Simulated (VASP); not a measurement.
# B5As2 (P-3m1) in VASP: single point with PBE

Aim: the single point of B5As2 with PBE.

Everything below comes from runs of VASP 6.6.1. Logs are shortened: lines on timing, memory, paths and dates and some standing lists are left out, and cuts for length are marked.

## 1. The cell of the first run

It takes space group P-3m1 (No. 164, trigonal). Conventional cell: a = 3.167 Å, b = 3.167 Å, c = 8.572 Å, α = 90.00°, β = 90.00°, γ = 120.00°. Within 2.5 Å of B (site symmetry -3m) lie 6 B at 1.90 Å. Within 2.5 Å of B (site symmetry 3m) lie 6 B at 1.90 to 2.10 Å and 1 As at 2.08 Å. B (site symmetry 3m) has 1 B at 1.68 Å and 3 As at 2.01 Å within 2.2 Å. As (site symmetry 3m) has 4 B at 2.01 to 2.08 Å within 2.7 Å.

## 2. Single point, PBE

Contents of INCAR:

```
ALGO = Normal ; EDIFF = 1E-6
ENCUT = 500 ; GGA = PE
GGA_COMPAT = F ; ISIF = 2
ISMEAR = 0 ; LASPH = T
LCHARG = T ; LELF = T
LREAL = F ; LVHAR = T
LWAVE = F ; NBANDS = 22
NELM = 120 ; PREC = Accurate
SIGMA = 0.1
```

Contents of KPOINTS:

```
k-points
0
Gamma
  6 6 2
```

Contents of POSCAR:

```
B5As2
1.0
    3.1668204581      0.0000000000      0.0000000000
   -1.5834102290      2.7425469659      0.0000000000
    0.0000000000      0.0000000000      8.5715029656
B As
5 2
Direct
    0.0000000000      0.0000000000      0.0000000000
    0.6666666667      0.3333333333      0.9393849499
    0.3333333333      0.6666666667      0.0606150501
    0.0000000000      0.0000000000      0.4017927937
    0.0000000000      0.0000000000      0.5982072063
    0.6666666667      0.3333333333      0.6963256902
    0.3333333333      0.6666666667      0.3036743098
```

Potentials or basis: VASP PAW PBE potentials, release 64 (B, As).

Command:

```
$ cat potpaw_PBE.64/B/POTCAR potpaw_PBE.64/As/POTCAR > POTCAR
$ mpirun -np 1 vasp_std > vasp.out
```

OUTCAR:

```text
EDIFF = 1E-6
   ENCUT = 500
   GGA = PE
   ISIF = 2
   ISMEAR = 0
   LASPH = T
   LREAL = F
   NELM = 120
   PREC = Accurate

 ion  position               nearest neighbor table
   1  0.000  0.000  0.000-   2 1.90   3 1.90   3 1.90   2 1.90   2 1.90   3 1.90
   2  0.667  0.333  0.939-   1 1.90   1 1.90   1 1.90   6 2.08   3 2.10   3 2.10   3 2.10
   3  0.333  0.667  0.061-   1 1.90   1 1.90   1 1.90   7 2.08   2 2.10   2 2.10   2 2.10
   4  0.000  0.000  0.402-   5 1.68   7 2.01   7 2.01   7 2.01
   5  0.000  0.000  0.598-   4 1.68   6 2.01   6 2.01   6 2.01
   6  0.667  0.333  0.696-   5 2.01   5 2.01   5 2.01   2 2.08
   7  0.333  0.667  0.304-   4 2.01   4 2.01   4 2.01   3 2.08

  LATTYP: Found a hexagonal cell.
 ALAT       =     3.1668204581
 C/A-ratio  =     2.7066589594

  Lattice vectors:

 A1 = (   3.1668204581,   0.0000000000,   0.0000000000)
 A2 = (  -1.5834102290,   2.7425469659,   0.0000000000)
 A3 = (   0.0000000000,   0.0000000000,   8.5715029656)

Analysis of symmetry for initial positions (statically):
=====================================================================
 Subroutine PRICEL returns:
 Original cell was already a primitive cell.

 Routine SETGRP: Setting up the symmetry group for a
 hexagonal supercell.

 Subroutine GETGRP returns: Found 12 space group operations
 (whereof 12 operations were pure point group operations)
 out of a pool of 24 trial point group operations.

The static configuration has the point symmetry D_3d.

Analysis of symmetry for dynamics (positions and initial velocities):
=====================================================================
 Subroutine PRICEL returns:
 Original cell was already a primitive cell.

 Routine SETGRP: Setting up the symmetry group for a
 hexagonal supercell.

 Subroutine GETGRP returns: Found 12 space group operations
 (whereof 12 operations were pure point group operations)
 out of a pool of 24 trial point group operations.

The dynamic configuration has the point symmetry D_3d.

 Subroutine INISYM returns: Found 12 space group operations
 (whereof 12 operations are pure point group operations),
 and found     1 'primitive' translations

----------------------------------------------------------------------------------------

                                     Primitive cell

  volume of cell :      74.4448

  direct lattice vectors                    reciprocal lattice vectors
     3.166820458  0.000000000  0.000000000     0.315774138  0.182312284  0.000000000
    -1.583410229  2.742546966  0.000000000     0.000000000  0.364624567  0.000000000
     0.000000000  0.000000000  8.571502966     0.000000000  0.000000000  0.116665654

  length of vectors
     3.166820458  3.166820458  8.571502966     0.364624567  0.364624567  0.116665654

  position of ions in fractional coordinates (direct lattice)
     0.000000000  0.000000000  0.000000000
     0.666666667  0.333333333  0.939384950
     0.333333333  0.666666667  0.060615050
     0.000000000  0.000000000  0.401792794
     0.000000000  0.000000000  0.598207206
     0.666666667  0.333333333  0.696325690
     0.333333333  0.666666667  0.303674310

  ion indices of the primitive-cell ions
   primitive index   ion index
                 1           1
                 2           2
                 3           3
                 4           4
                 5           5
                 6           6
                 7           7

----------------------------------------------------------------------------------------

 KPOINTS: k-points

Automatic generation of k-mesh.
 Grid dimensions read from file:
 generate k-points for:    6    6    2

 Generating k-lattice:

  Cartesian coordinates                     Fractional coordinates (reciprocal lattice)
     0.052629023  0.030385381  0.000000000     0.166666667  0.000000000  0.000000000
     0.000000000  0.060770761  0.000000000     0.000000000  0.166666667  0.000000000
     0.000000000  0.000000000  0.058332827     0.000000000  0.000000000  0.500000000

  Length of vectors
     0.060770761  0.060770761  0.058332827

  Shift w.r.t. Gamma in fractional coordinates (k-lattice)
     0.000000000  0.000000000  0.000000000

 Subroutine IBZKPT returns following result:
 ===========================================

 Found     14 irreducible k-points:

 Following reciprocal coordinates:
            Coordinates               Weight
  0.000000  0.000000  0.000000      1.000000
  0.166667  0.000000  0.000000      6.000000
  0.333333  0.000000  0.000000      6.000000
  0.500000  0.000000  0.000000      3.000000
  0.166667  0.166667  0.000000      6.000000
  0.333333  0.166667  0.000000     12.000000
  0.333333  0.333333  0.000000      2.000000
  0.000000  0.000000  0.500000      1.000000
  0.166667  0.000000  0.500000      6.000000
  0.333333  0.000000  0.500000      6.000000
  0.500000  0.000000  0.500000      3.000000
  0.166667  0.166667  0.500000      6.000000
  0.333333  0.166667  0.500000     12.000000
  0.333333  0.333333  0.500000      2.000000
   k-points           NKPTS =     14   k-points in BZ     NKDIM =     14   number of bands    NBANDS=     22
   number of dos      NEDOS =    301   number of ions     NIONS =      7
   total plane-waves  NPLWV =  36864
   dimension x,y,z NGX =    24 NGY =   24 NGZ =   64
   dimension x,y,z NGXF=    48 NGYF=   48 NGZF=  128
   ions per type =               5   2
   NGX,Y,Z   is equivalent  to a cutoff of  12.60, 12.60, 12.41 a.u.
   NGXF,Y,Z  is equivalent  to a cutoff of  25.20, 25.20, 24.83 a.u.
 SYSTEM =  unknown system
   PREC   = accura    normal or accurate (medium, high low for compatibility)
   ISTART =      0    job   : 0-new  1-cont  2-samecut
   ICHARG =      2    charge: 1-file 2-atom 10-const
   ISPIN  =      1    spin polarized calculation?
   LNONCOLLINEAR =      F non collinear calculations
   LSORBIT =      F    spin-orbit coupling
   LASPH  =      T    aspherical Exc in radial PAW
   ENCUT  =  500.0 eV  36.75 Ry    6.06 a.u.   5.77  5.77 15.63*2*pi/ulx,y,z
   NELM   =    120;   NELMIN=  2; NELMDL= -5     # of ELM steps
   EDIFF  = 0.1E-05   stopping-criterion for ELM
   LREAL  =      F    real-space projection
   EDIFFG = 0.1E-04   stopping-criterion for IOM
   NSW    =      0    number of steps for IOM
   IBRION =     -1    ionic relax: 0-MD 1-quasi-New 2-CG
   NFREE  =      0    steps in history (QN), initial steepest desc. (CG)
   ISIF   =      2    stress and relaxation
   ISYM   =      2    0-nonsym 1-usesym 2-fastsym
   POTIM  = 0.5000    time-step for ionic-motion
   TEBEG  =    0.0;   TEEND  =   0.0 temperature during run
   PSTRESS=    0.0 pullay stress
   NELECT =      25.0000    total number of electrons
   NUPDOWN=      -1.0000    fix difference up-down
   EMIN   =  10.00;   EMAX   =-10.00  energy-range for DOS
   EFERMI =   0.00;   METHOD = LEGACY
   ISMEAR =     0;   SIGMA  =   0.10  broadening in eV -4-tet -1-fermi 0-gaus
   EFERMI_NEDOS =   21; number of points for ismear=-14 and -15
   IALGO  =     38    algorithm
   IMIX   =      4    mixing-type and parameters
     AMIX     =   0.40;   BMIX     =  1.00
     AMIX_MAG =   1.60;   BMIX_MAG =  1.00
  volume/ion in A,a.u.               =      10.63        71.77
  Fermi-wavevector in a.u.,A,eV,Ry     =   1.137915  2.150348 17.617526  1.294852
  Thomas-Fermi vector in A             =   2.274620
   LORBIT       =      0    0 simple, 1 ext, 2 COOP (PROOUT), +10 PAW based schemes
   GGA     = PE    functional components
   LHFCALC =     F    Hartree Fock is set to
   AEXX    =    0.0000 exact exchange contribution
   IVDW    =     0    specifies the selected vdW correction
   LEPSILON=     F    determine dielectric tensor
   LRPA    =     F    only Hartree local field effects (RPA)
 non-spin polarized calculation
 Gauss-broadening in eV      SIGMA  =   0.10
  energy-cutoff  :      500.00
  volume of cell :       74.44
 maximum number of plane-waves:      1908
 NGX is ok and might be reduce to    24

 number of electron      25.0000001 magnetization

 Free energy of the ion-electron system (eV)
  ---------------------------------------------------
  ext. energy  EPLUGINS =         0.00000000
  ---------------------------------------------------
  free energy    TOTEN  =       -40.34159148 eV

  energy without entropy =      -40.33548159  energy(sigma->0) =      -40.33853653

 E-fermi :   6.4042     XC(G=0): -11.1086

 val. band max:        6.3886909806   @ k =   0.1667   0.0000   0.0000
 cond. band min:       6.4633838371   @ k =   0.0000   0.0000   0.5000
 fundamental gap:      0.0746928565
 Fermi energy:         6.4041770841

 k-point     1 :       0.0000    0.0000    0.0000
  band No.  band energies     occupation
      1      -9.2190      2.00000
      2      -7.9732      2.00000
      3      -7.4171      2.00000
      4      -1.2596      2.00000
      5      -1.1023      2.00000
      6       5.0168      2.00000
[... 14 lines left out ...]
     21      12.5480      0.00000
     22      12.5486      0.00000

 k-point     2 :       0.1667    0.0000    0.0000
  band No.  band energies     occupation
      1      -8.7546      2.00000
      2      -7.5087      2.00000
      3      -6.9782      2.00000
      4      -0.9193      2.00000
      5      -0.6922      2.00000
      6       2.0574      2.00000
[... 14 lines left out ...]
     21      13.7060      0.00000
     22      14.0158      0.00000

 k-point     3 :       0.3333    0.0000    0.0000
  band No.  band energies     occupation
      1      -7.4068      2.00000
      2      -6.2234      2.00000
      3      -5.6805      2.00000
      4      -1.5575      2.00000
      5      -0.6689      2.00000
      6       0.3733      2.00000
[... 14 lines left out ...]
     21      13.1215      0.00000
     22      15.1144      0.00000
[... 226 lines left out ...]
 k-point    13 :       0.3333    0.1667    0.5000
  band No.  band energies     occupation
      1      -5.8966      2.00000
      2      -5.7978      2.00000
      3      -4.0544      2.00000
      4      -2.7545      2.00000
      5      -1.6984      2.00000
      6      -0.4846      2.00000
[... 14 lines left out ...]
     21      13.8341      0.00000
     22      14.1650      0.00000

 k-point    14 :       0.3333    0.3333    0.5000
  band No.  band energies     occupation
      1      -4.8594      2.00000
      2      -4.8594      2.00000
      3      -2.8830      2.00000
      4      -2.7783      2.00000
      5      -2.7783      2.00000
      6      -2.3665      2.00000
[... 14 lines left out ...]
     21      14.2982      0.00000
     22      16.0671      0.00000

------------------------ aborting loop because EDIFF is reached ----------------------------------------

  FORCE on cell =-STRESS in cart. coord.  units (eV):
  Direction    XX          YY          ZZ          XY          YZ          ZX
  --------------------------------------------------------------------------------------
  -------------------------------------------------------------------------------------
  Total        0.2343569      0.2343569      0.4529096      0.0000000      0.0000000      0.0000000
  in kB        5.0437528      5.0437528      9.7473734      0.0000000      0.0000000      0.0000000
  external PRESSURE =       6.6116263 kB  Pullay stress =       0.0000000 kB

 VOLUME and BASIS-vectors are now :
 -----------------------------------------------------------------------------
  energy-cutoff  :      500.00
  volume of cell :       74.44
      direct lattice vectors                 reciprocal lattice vectors
     3.166820458  0.000000000  0.000000000     0.315774138  0.182312284  0.000000000
    -1.583410229  2.742546966  0.000000000     0.000000000  0.364624567  0.000000000
     0.000000000  0.000000000  8.571502966     0.000000000  0.000000000  0.116665654

 POSITION                                       TOTAL-FORCE (eV/Angst)
 -----------------------------------------------------------------------------------
      0.00000      0.00000      0.00000        -0.000000      0.000000     -0.000000
      1.58341      0.91418      8.05194        -0.000000     -0.000000      0.035337
     -0.00000      1.82836      0.51956         0.000000      0.000000     -0.035337
      0.00000      0.00000      3.44397        -0.000000     -0.000000      0.022820
      0.00000      0.00000      5.12753         0.000000      0.000000     -0.022820
      1.58341      0.91418      5.96856        -0.000000      0.000000      0.019086
     -0.00000      1.82836      2.60295        -0.000000     -0.000000     -0.019086
 -----------------------------------------------------------------------------------
    total drift:                                0.000000     -0.000000     -0.000000

  FREE ENERGIE OF THE ION-ELECTRON SYSTEM (eV)
  ---------------------------------------------------
  free  energy   TOTEN  =       -40.3415914793 eV

  energy  without entropy=      -40.3354815853  energy(sigma->0) =      -40.33853653
```

Run time: 27 s. Hardware: 1 thread of AMD EPYC (Zen 3), shared host; peak memory 0.15 GiB.

Results:

```
Free energy            : -40.3416 eV
Pressure               : 0.7 GPa
Largest force          : 0.035 eV/Å
Band gap on the k mesh : zero (an odd number of electrons rules out a gap without spin polarisation)
```

Forces on the atoms (eV/Å):
```
B    0.000  0.000  0.000
B    0.000  0.000  0.035
B    0.000  0.000 -0.035
B    0.000  0.000  0.023
B    0.000  0.000 -0.023
As   0.000  0.000  0.019
As   0.000  0.000 -0.019
```

Caveat: the k points lie up to 0.38 Å⁻¹ apart, too coarse for converged energies and pressures of a metal; an odd number of electrons without spin polarisation forces a metal; a magnetic or distorted state may lie lower.

The gap in the log of VASP goes by the Fermi energy; the results here count the filled bands.